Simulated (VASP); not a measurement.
# MnO2 (R-3m) in VASP: notebook

Runs on MnO2. Level: PBE+U. Tasks: single point.

Program: VASP 6.6.1. These are calculated values, not measurements. Logs are shortened: lines on timing, memory, paths and dates and some standing lists are left out, and cuts for length are marked.

## (1) The cell of the first run

Symmetry: R-3m, No. 166, trigonal system. Conventional cell: a = 2.894 Å, b = 2.894 Å, c = 13.933 Å, α = 90.00°, β = 90.00°, γ = 120.00°. Mn (site symmetry -3m) has 6 O at 1.93 Å within 2.6 Å. O (site symmetry 3m) has 3 Mn at 1.93 Å and 3 O at 2.55 Å within 2.6 Å.

## (2) Single point, PBE+U

INCAR

```
PREC = Accurate
ENCUT = 520
EDIFF = 1E-6
ISMEAR = 0
SIGMA = 0.02
LREAL = False
LASPH = True
NELM = 150
ALGO = Normal
ISIF = 2
LWAVE = False
LCHARG = True
LMAXMIX = 4
LDAU = True
LDAUTYPE = 2
LDAUL = 2 -1
LDAUU = 3.9 0
LDAUJ = 0 0
LDAUPRINT = 1
GGA = PE
LELF = True
LVHAR = True
NBANDS = 20
```

KPOINTS

```
Automatic mesh
0
Gamma
  12 12 12
```

POSCAR

```
MnO2
1.0
    1.4472321903      0.8355598946      4.6442533328
   -1.4472321903      0.8355598946      4.6442533328
    0.0000000000     -1.6711197893      4.6442533328
Mn O
1 2
Direct
    0.0000000000      0.0000000000      0.0000000000
    0.2643644900      0.2643644900      0.2643644900
    0.7356355100      0.7356355100      0.7356355100
```

Potentials or basis: VASP PAW PBE potentials, release 64 (Mn_pv, O).

The run is started by

```console
> cat potpaw_PBE.64/Mn_pv/POTCAR potpaw_PBE.64/O/POTCAR > POTCAR
> mpirun -np 1 vasp_std > vasp.out
```

OUTCAR:

```text
PREC = Accurate
   ENCUT = 520
   EDIFF = 1E-6
   ISMEAR = 0
   LREAL = False
   LASPH = True
   NELM = 150
   ISIF = 2
   GGA = PE

 ion  position               nearest neighbor table
   1  0.000  0.000  0.000-   3 1.93   2 1.93   3 1.93   3 1.93   2 1.93   2 1.93
   2  0.264  0.264  0.264-   1 1.93   1 1.93   1 1.93
   3  0.736  0.736  0.736-   1 1.93   1 1.93   1 1.93

  LATTYP: Found a trigonal (rhomboedric) cell.
 ALAT       =     4.9357603638
 COS(alpha) =     0.8280515398

  Lattice vectors:

 A1 = (   1.4472321903,   0.8355598946,   4.6442533328)
 A2 = (  -1.4472321903,   0.8355598946,   4.6442533328)
 A3 = (   0.0000000000,  -1.6711197893,   4.6442533328)

Analysis of symmetry for initial positions (statically):
=====================================================================
 Subroutine PRICEL returns:
 Original cell was already a primitive cell.

 Routine SETGRP: Setting up the symmetry group for a
 trigonal (rhombohedral) supercell.

 Subroutine GETGRP returns: Found 12 space group operations
 (whereof 12 operations were pure point group operations)
 out of a pool of 12 trial point group operations.

The static configuration has the point symmetry D_3d.

Analysis of symmetry for dynamics (positions and initial velocities):
=====================================================================
 Subroutine PRICEL returns:
 Original cell was already a primitive cell.

 Routine SETGRP: Setting up the symmetry group for a
 trigonal (rhombohedral) supercell.

 Subroutine GETGRP returns: Found 12 space group operations
 (whereof 12 operations were pure point group operations)
 out of a pool of 12 trial point group operations.

The dynamic configuration has the point symmetry D_3d.

 Subroutine INISYM returns: Found 12 space group operations
 (whereof 12 operations are pure point group operations),
 and found     1 'primitive' translations

----------------------------------------------------------------------------------------

                                     Primitive cell

  volume of cell :      33.6964

  direct lattice vectors                    reciprocal lattice vectors
     1.447232190  0.835559895  4.644253333     0.345487064  0.199467049  0.071773288
    -1.447232190  0.835559895  4.644253333    -0.345487064  0.199467049  0.071773288
     0.000000000 -1.671119789  4.644253333     0.000000000 -0.398934099  0.071773288

  length of vectors
     4.935760364  4.935760364  4.935760364     0.405339142  0.405339142  0.405339142

  position of ions in fractional coordinates (direct lattice)
     0.000000000  0.000000000  0.000000000
     0.264364490  0.264364490  0.264364490
     0.735635510  0.735635510  0.735635510

  ion indices of the primitive-cell ions
   primitive index   ion index
                 1           1
                 2           2
                 3           3

----------------------------------------------------------------------------------------

 KPOINTS: Automatic mesh

Automatic generation of k-mesh.
 Grid dimensions read from file:
 generate k-points for:   12   12   12

 Generating k-lattice:

  Cartesian coordinates                     Fractional coordinates (reciprocal lattice)
     0.028790589  0.016622254  0.005981107     0.083333333 -0.000000000 -0.000000000
    -0.028790589  0.016622254  0.005981107    -0.000000000  0.083333333 -0.000000000
     0.000000000 -0.033244508  0.005981107    -0.000000000 -0.000000000  0.083333333

  Length of vectors
     0.033778262  0.033778262  0.033778262

  Shift w.r.t. Gamma in fractional coordinates (k-lattice)
     0.000000000  0.000000000  0.000000000

[... 39 lines left out ...]
   NGXF,Y,Z  is equivalent  to a cutoff of  26.95, 26.95, 26.95 a.u.
 SYSTEM =  unknown system
   PREC   = accura    normal or accurate (medium, high low for compatibility)
   ISTART =      0    job   : 0-new  1-cont  2-samecut
   ICHARG =      2    charge: 1-file 2-atom 10-const
   ISPIN  =      1    spin polarized calculation?
   LNONCOLLINEAR =      F non collinear calculations
   LSORBIT =      F    spin-orbit coupling
   LASPH  =      T    aspherical Exc in radial PAW
   ENCUT  =  520.0 eV  38.22 Ry    6.18 a.u.   9.18  9.18  9.18*2*pi/ulx,y,z
   NELM   =    150;   NELMIN=  2; NELMDL= -5     # of ELM steps
   EDIFF  = 0.1E-05   stopping-criterion for ELM
   LREAL  =      F    real-space projection
   EDIFFG = 0.1E-04   stopping-criterion for IOM
   NSW    =      0    number of steps for IOM
   IBRION =     -1    ionic relax: 0-MD 1-quasi-New 2-CG
   NFREE  =      0    steps in history (QN), initial steepest desc. (CG)
   ISIF   =      2    stress and relaxation
   ISYM   =      2    0-nonsym 1-usesym 2-fastsym
   POTIM  = 0.5000    time-step for ionic-motion
   TEBEG  =    0.0;   TEEND  =   0.0 temperature during run
   PSTRESS=    0.0 pullay stress
   NELECT =      25.0000    total number of electrons
   NUPDOWN=      -1.0000    fix difference up-down
   EMIN   =  10.00;   EMAX   =-10.00  energy-range for DOS
   EFERMI =   0.00;   METHOD = LEGACY
   ISMEAR =     0;   SIGMA  =   0.02  broadening in eV -4-tet -1-fermi 0-gaus
   EFERMI_NEDOS =   21; number of points for ismear=-14 and -15
   IALGO  =     38    algorithm
   IMIX   =      4    mixing-type and parameters
     AMIX     =   0.40;   BMIX     =  1.00
     AMIX_MAG =   1.60;   BMIX_MAG =  1.00
  volume/ion in A,a.u.               =      11.23        75.80
  Fermi-wavevector in a.u.,A,eV,Ry     =   1.482042  2.800653 29.884497  2.196449
  Thomas-Fermi vector in A             =   2.595877
   LORBIT       =      0    0 simple, 1 ext, 2 COOP (PROOUT), +10 PAW based schemes
 LDA+U is selected, type is set to LDAUTYPE =  2
   angular momentum for each species LDAUL =     2   -1
   U (eV)           for each species LDAUU =   3.9  0.0
   J (eV)           for each species LDAUJ =   0.0  0.0
   GGA     = PE    functional components
   LHFCALC =     F    Hartree Fock is set to
   AEXX    =    0.0000 exact exchange contribution
   IVDW    =     0    specifies the selected vdW correction
   LEPSILON=     F    determine dielectric tensor
   LRPA    =     F    only Hartree local field effects (RPA)
 non-spin polarized calculation
 Gauss-broadening in eV      SIGMA  =   0.02
  energy-cutoff  :      520.00
  volume of cell :       33.70
 maximum number of plane-waves:       936
 NGX is ok and might be reduce to    40
   NGX = 19   NGY = 19   NGZ = 19

atom =   1  type =  1  l = 2

 onsite density matrix

spin component  1

  0.4779  0.0000 -0.0000 -0.0431 -0.0000
  0.0000  0.3818 -0.0000  0.0000 -0.0431
 -0.0000 -0.0000  0.7956 -0.0000 -0.0000
 -0.0431  0.0000 -0.0000  0.3818  0.0000
 -0.0000 -0.0431 -0.0000  0.0000  0.4779

spin component  2

  0.4779  0.0000 -0.0000 -0.0431 -0.0000
  0.0000  0.3818 -0.0000  0.0000 -0.0431
 -0.0000 -0.0000  0.7956 -0.0000 -0.0000
 -0.0431  0.0000 -0.0000  0.3818  0.0000
 -0.0000 -0.0431 -0.0000  0.0000  0.4779

 occupancies and eigenvectors

  o =  0.3653  v =  0.0000 -0.9339 -0.0000  0.0000 -0.3574  0.0000  0.0000  0.0000  0.0000  0.0000      0.0000  0.0000  0.0000  0.0000  0.0000  0.0000  0.0000  0.0000  0.0000  0.0000
  o =  0.3653  v =  0.0000  0.0000  0.0000  0.0000  0.0000  0.0000 -0.9339 -0.0000  0.0000 -0.3574      0.0000  0.0000  0.0000  0.0000  0.0000  0.0000  0.0000  0.0000  0.0000  0.0000
  o =  0.3653  v = -0.3574 -0.0000 -0.0000 -0.9339 -0.0000  0.0000  0.0000  0.0000  0.0000  0.0000      0.0000  0.0000  0.0000  0.0000  0.0000  0.0000  0.0000  0.0000  0.0000  0.0000
  o =  0.3653  v =  0.0000  0.0000  0.0000  0.0000  0.0000 -0.3574 -0.0000 -0.0000 -0.9339 -0.0000      0.0000  0.0000  0.0000  0.0000  0.0000  0.0000  0.0000  0.0000  0.0000  0.0000
  o =  0.4944  v =  0.0000  0.0000  0.0000  0.0000  0.0000  0.0000 -0.3574  0.0000 -0.0000  0.9339      0.0000  0.0000  0.0000  0.0000  0.0000  0.0000  0.0000  0.0000  0.0000  0.0000
  o =  0.4944  v =  0.0000 -0.3574  0.0000 -0.0000  0.9339  0.0000  0.0000  0.0000  0.0000  0.0000      0.0000  0.0000  0.0000  0.0000  0.0000  0.0000  0.0000  0.0000  0.0000  0.0000
  o =  0.4944  v =  0.0000  0.0000  0.0000  0.0000  0.0000 -0.9339 -0.0000  0.0000  0.3574  0.0000      0.0000  0.0000  0.0000  0.0000  0.0000  0.0000  0.0000  0.0000  0.0000  0.0000
  o =  0.4944  v = -0.9339 -0.0000  0.0000  0.3574  0.0000  0.0000  0.0000  0.0000  0.0000  0.0000      0.0000  0.0000  0.0000  0.0000  0.0000  0.0000  0.0000  0.0000  0.0000  0.0000
  o =  0.7956  v =  0.0000  0.0000  0.0000  0.0000  0.0000  0.0000  0.0000 -1.0000  0.0000  0.0000      0.0000  0.0000  0.0000  0.0000  0.0000  0.0000  0.0000  0.0000  0.0000  0.0000
  o =  0.7956  v =  0.0000  0.0000 -1.0000  0.0000  0.0000  0.0000  0.0000  0.0000  0.0000  0.0000      0.0000  0.0000  0.0000  0.0000  0.0000  0.0000  0.0000  0.0000  0.0000  0.0000

 number of electron      24.9999999 magnetization

 Free energy of the ion-electron system (eV)
  ---------------------------------------------------
  ext. energy  EPLUGINS =         0.00000000
  ---------------------------------------------------
  free energy    TOTEN  =       -17.83949155 eV

  energy without entropy =      -17.83840846  energy(sigma->0) =      -17.83895000

 E-fermi :   2.9252     XC(G=0): -10.6489

 val. band max:        2.9205731070   @ k =  -0.2500  -0.4167   0.1667
 cond. band min:       2.9277490471   @ k =   0.3333   0.3333   0.1667
 fundamental gap:      0.0071759401
 Fermi energy:         2.9252249059

 k-point     1 :       0.0000    0.0000    0.0000
  band No.  band energies     occupation
      1     -45.8819      2.00000
      2     -45.8819      2.00000
      3     -45.1986      2.00000
      4     -16.5753      2.00000
      5     -14.4644      2.00000
      6      -3.0898      2.00000
[... 541 lines left out ...]
     19      17.0787      0.00000
     20      18.6047      0.00000

 [... further k-points ...]

------------------------ aborting loop because EDIFF is reached ----------------------------------------

  FORCE on cell =-STRESS in cart. coord.  units (eV):
  Direction    XX          YY          ZZ          XY          YZ          ZX
  --------------------------------------------------------------------------------------
  -------------------------------------------------------------------------------------
  Total       -2.1424830     -2.1424830     -0.9794112      0.0000000      0.0000000      0.0000000
  in kB     -101.8696968   -101.8696968    -46.5685466      0.0000000      0.0000000      0.0000000
  external PRESSURE =     -83.4359801 kB  Pullay stress =       0.0000000 kB

 VOLUME and BASIS-vectors are now :
 -----------------------------------------------------------------------------
  energy-cutoff  :      520.00
  volume of cell :       33.70
      direct lattice vectors                 reciprocal lattice vectors
     1.447232190  0.835559895  4.644253333     0.345487064  0.199467049  0.071773288
    -1.447232190  0.835559895  4.644253333    -0.345487064  0.199467049  0.071773288
     0.000000000 -1.671119789  4.644253333     0.000000000 -0.398934099  0.071773288

 POSITION                                       TOTAL-FORCE (eV/Angst)
 -----------------------------------------------------------------------------------
      0.00000      0.00000      0.00000         0.000000     -0.000000      0.000000
      0.00000     -0.00000      3.68333         0.000000     -0.000000      0.706811
      0.00000     -0.00000     10.24943         0.000000      0.000000     -0.706811
 -----------------------------------------------------------------------------------
    total drift:                               -0.000000     -0.000000      0.000000

  FREE ENERGIE OF THE ION-ELECTRON SYSTEM (eV)
  ---------------------------------------------------
  free  energy   TOTEN  =       -17.8394915480 eV

  energy  without entropy=      -17.8384084556  energy(sigma->0) =      -17.83895000
```

It took 16 min on 1 thread of Intel Xeon Platinum 8488C (Sapphire Rapids), shared host; peak memory 0.32 GiB.

Results:

| Quantity | Value |
| --- | --- |
| Free energy | -17.8395 eV |
| Pressure | -8.3 GPa |
| Largest force | 0.707 eV/Å |
| Band gap on the k mesh | zero (an odd number of electrons rules out a gap without spin polarisation) |

Forces in eV/Å, atoms in the order of the input:
```
Mn   0.000  0.000  0.000
O    0.000  0.000  0.707
O    0.000  0.000 -0.707
```

Stress tensor (GPa, compression positive):
```
-10.19   0.00   0.00
  0.00 -10.19   0.00
  0.00   0.00  -4.66
```

Eigenvalues of the final occupation matrices:
| site | spin | trace | eigenvalues |
| --- | --- | --- | --- |
| site 1 d | 1 | 2.52 | 0.37 0.37 0.49 0.49 0.80 |
| site 1 d | 2 | 2.52 | 0.37 0.37 0.49 0.49 0.80 |

Caveat: the cell stands under tension; an odd number of electrons without spin polarisation forces a metal; a magnetic or distorted state may lie lower; the run has no spin polarisation; U without spin polarisation on a metal has little footing. Spin polarisation is off, so any magnetic state and its effect on volume and gap are missing.

## (3) Single point, PBE+U

This run uses another cell than the first one, of 11.88 Å³/atom.

INCAR

```
SYSTEM = MnO2
PREC = Accurate
ENCUT = 520
EDIFF = 1E-6
ISMEAR = 0
SIGMA = 0.02
LREAL = .False.
LASPH = .True.
NELM = 150
ALGO = Normal
ISIF = 2
LWAVE = .False.
LCHARG = .False.
LMAXMIX = 4
LDAU = .True.
LDAUTYPE = 2
LDAUL = 2 -1
LDAUU = 3.9 0
LDAUJ = 0 0
LDAUPRINT = 1
GGA = PE
NBANDS = 20
```

KPOINTS

```
regular mesh
0
Gamma
  12 12 12
  0 0 0
```

POSCAR

```
MnO2
1.0
    1.4745448809      0.8513288839      4.7319013657
   -1.4745448809      0.8513288839      4.7319013657
    0.0000000000     -1.7026577679      4.7319013657
Mn O
1 2
Direct
    0.0000000000      0.0000000000      0.0000000000
    0.2643644900      0.2643644900      0.2643644900
    0.7356355100      0.7356355100      0.7356355100
```

Potentials or basis: VASP PAW PBE potentials, release 64 (Mn_pv, O).

The run is started by

```console
> cat potpaw_PBE.64/Mn_pv/POTCAR potpaw_PBE.64/O/POTCAR > POTCAR
> mpirun -np 1 vasp_std > vasp.out
```

Wall time 3.6 min (1 thread of Intel Xeon Platinum 8488C (Sapphire Rapids), shared host); peak memory 0.32 GiB.

Results (log left out):

```yaml
Free_energy: -18.0717 eV
Pressure: -13.4 GPa
Largest_force: 1.047 eV/Å
Band_gap_on_the_k_mesh: zero (an odd number of electrons rules out a gap without spin polarisation)
```

Forces in eV/Å, atoms in the order of the input:
```
Mn   0.000  0.000  0.000
O    0.000  0.000  1.047
O    0.000  0.000 -1.047
```

Stress tensor (GPa, compression positive):
```
-15.89   0.00   0.00
  0.00 -15.89   0.00
  0.00   0.00  -8.30
```

Levels at points of the mesh, in eV from the Fermi level:
```tsv
k point	band 9	band 10	band 11	band 12	band 13	band 14	band 15	band 16	band 17	band 18
(0.00, 0.00, 0.00)	-1.44	-1.44	-0.90	-0.90	-0.59	1.97	3.88	3.88	7.08	10.51
(0.50, 0.00, 0.00)	-2.79	-2.16	-1.62	-0.33	-0.29	1.12	3.22	3.48	12.10	13.13
(0.50, 0.50, 0.00)	-2.31	-2.25	-1.36	-0.44	-0.32	1.09	3.35	3.55	11.24	12.50
(0.50, 0.50, 0.50)	-1.75	-1.44	-1.44	-0.94	-0.94	2.00	3.91	3.91	9.20	9.24
```

Eigenvalues of the final occupation matrices:
```tsv
site	spin	trace	eigenvalues
site 1 d	1	2.46	0.13 0.37 0.37 0.80 0.80
site 1 d	2	2.46	0.13 0.37 0.37 0.80 0.80
```

Caveat: the cell stands under tension; an odd number of electrons without spin polarisation forces a metal; a magnetic or distorted state may lie lower; the run has no spin polarisation; U without spin polarisation on a metal has little footing.
